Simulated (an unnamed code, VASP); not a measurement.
# One calculation of SiO2, two programs

File INCAR:

```
SYSTEM = SiO2
PREC = Accurate
ENCUT = 520
EDIFF = 1E-8
ISMEAR = -1
SIGMA = 0.02
LREAL = Auto
LASPH = .TRUE.
NELM = 80
ALGO = Normal
ISIF = 2
LWAVE = .FALSE.
LCHARG = .FALSE.
GGA = PE
LEFG = .TRUE.
NBANDS = 82
```

Contents of KPOINTS:

```
regular mesh
0
G
  3 3 3
  0 0 0
```

The input POSCAR:

```
SiO2
1.0
    7.0817519600      0.0000000000      0.0000000000
    0.0000000000      7.0817519600      0.0000000000
    0.0000000000      0.0000000000      7.2942045188
Si O
8 16
Direct
    0.9771259885      0.5228740115      0.4771259885
    0.5228740115      0.4771259885      0.9771259885
    0.4771259885      0.9771259885      0.5228740115
    0.0228740115      0.0228740115      0.0228740115
    0.7141775776      0.7858224224      0.2141775776
    0.7858224224      0.2141775776      0.7141775776
    0.2141775776      0.7141775776      0.7858224224
    0.2858224224      0.2858224224      0.2858224224
    0.8607175071      0.3328254486      0.5326132099
    0.3607175071      0.1671745514      0.4673867901
    0.1392824929      0.8328254486      0.9673867901
    0.1671745514      0.4673867901      0.3607175071
    0.9673867901      0.1392824929      0.8328254486
    0.4673867901      0.3607175071      0.1671745514
    0.3328254486      0.5326132099      0.8607175071
    0.5326132099      0.8607175071      0.3328254486
    0.1541929604      0.1541929604      0.1541929604
    0.3458070396      0.8458070396      0.6541929604
    0.6541929604      0.3458070396      0.8458070396
    0.8458070396      0.6541929604      0.3458070396
    0.6392824929      0.6671745514      0.0326132099
    0.0326132099      0.6392824929      0.6671745514
    0.6671745514      0.0326132099      0.6392824929
    0.8328254486      0.9673867901      0.1392824929
```

Input for the unnamed code:

```yaml
crystal:
  lattice:
    - [7.08175196, 0.0, 0.0]
    - [0.0, 7.08175196, 0.0]
    - [0.0, 0.0, 7.2942045188]
  atoms:
    - { symbol: Si, position: [0.9771259885, 0.5228740115, 0.4771259885] }
    - { symbol: Si, position: [0.5228740115, 0.4771259885, 0.9771259885] }
    - { symbol: Si, position: [0.4771259885, 0.9771259885, 0.5228740115] }
    - { symbol: Si, position: [0.0228740115, 0.0228740115, 0.0228740115] }
    - { symbol: Si, position: [0.7141775776, 0.7858224224, 0.2141775776] }
    - { symbol: Si, position: [0.7858224224, 0.2141775776, 0.7141775776] }
    - { symbol: Si, position: [0.2141775776, 0.7141775776, 0.7858224224] }
    - { symbol: Si, position: [0.2858224224, 0.2858224224, 0.2858224224] }
    - { symbol: O, position: [0.8607175071, 0.3328254486, 0.5326132099] }
    - { symbol: O, position: [0.3607175071, 0.1671745514, 0.4673867901] }
    - { symbol: O, position: [0.1392824929, 0.8328254486, 0.9673867901] }
    - { symbol: O, position: [0.1671745514, 0.4673867901, 0.3607175071] }
    - { symbol: O, position: [0.9673867901, 0.1392824929, 0.8328254486] }
    - { symbol: O, position: [0.4673867901, 0.3607175071, 0.1671745514] }
    - { symbol: O, position: [0.3328254486, 0.5326132099, 0.8607175071] }
    - { symbol: O, position: [0.5326132099, 0.8607175071, 0.3328254486] }
    - { symbol: O, position: [0.1541929604, 0.1541929604, 0.1541929604] }
    - { symbol: O, position: [0.3458070396, 0.8458070396, 0.6541929604] }
    - { symbol: O, position: [0.6541929604, 0.3458070396, 0.8458070396] }
    - { symbol: O, position: [0.8458070396, 0.6541929604, 0.3458070396] }
    - { symbol: O, position: [0.6392824929, 0.6671745514, 0.0326132099] }
    - { symbol: O, position: [0.0326132099, 0.6392824929, 0.6671745514] }
    - { symbol: O, position: [0.6671745514, 0.0326132099, 0.6392824929] }
    - { symbol: O, position: [0.8328254486, 0.9673867901, 0.1392824929] }
kpoints:
  mp_grid: { grid: [3, 3, 3] }
scf:
  occupations: { method: fermi_dirac, width: 0.02 }
hamiltonian:
  xc: pbe
  pseudopotentials: { kind: paw, frozen_core: stored }
output:
  forces: true
  stress: true
  populations: true
  efg: { quadrupole_moments_barn: { O: -0.02558 } }
```

Change from the starting cell: z stretched by +3 %.

Alike in both runs: task electric field gradients; functional PBE; k mesh 3 × 3 × 3; occupations fermi-dirac, width 0.02 eV; no spin polarisation.

|  | VASP | unnamed code |
| --- | --- | --- |
| version | VASP 6.6.1 | unnamed code |
| potentials or method | VASP PAW PBE potentials, release 64 (Si, O) | plane-wave PAW, scalar-relativistic |
| plane-wave cutoff (eV) | 520 | 420 |
| valence electrons in the cell | 128 | 128 |

```tsv
	VASP	unnamed code	unnamed code less VASP
gap on the k mesh at the Fermi level (eV)	5.54	5.54	+0.004
pressure (GPa)	-3.4	-3.4	-0.06
traceless stress, the component that is largest in VASP (GPa)	-2.57	-2.55	+0.024
rms of the force components (eV/Å)	0.285	0.280	-0.0050
size of Vzz on the site where it differs most (V/Å²)	106.7	114.8	+8.11
```

Atom by atom the forces differ by 0.010 eV/Å (rms over components).

Cost of the runs:

- unnamed code: 30 s of wall time on 1 thread of an Intel Xeon Platinum 8259CL (Skylake/Cascade Lake), started by `dft run input.yaml --threads 1 --pin off --max-ram 3072MiB --backend cpu --events-out ev --progress --plain --runs-dir out`.

Each run was timed once on a host shared with other jobs, which can slow it. A time includes anything else that the run computed. The unnamed code was a development build.
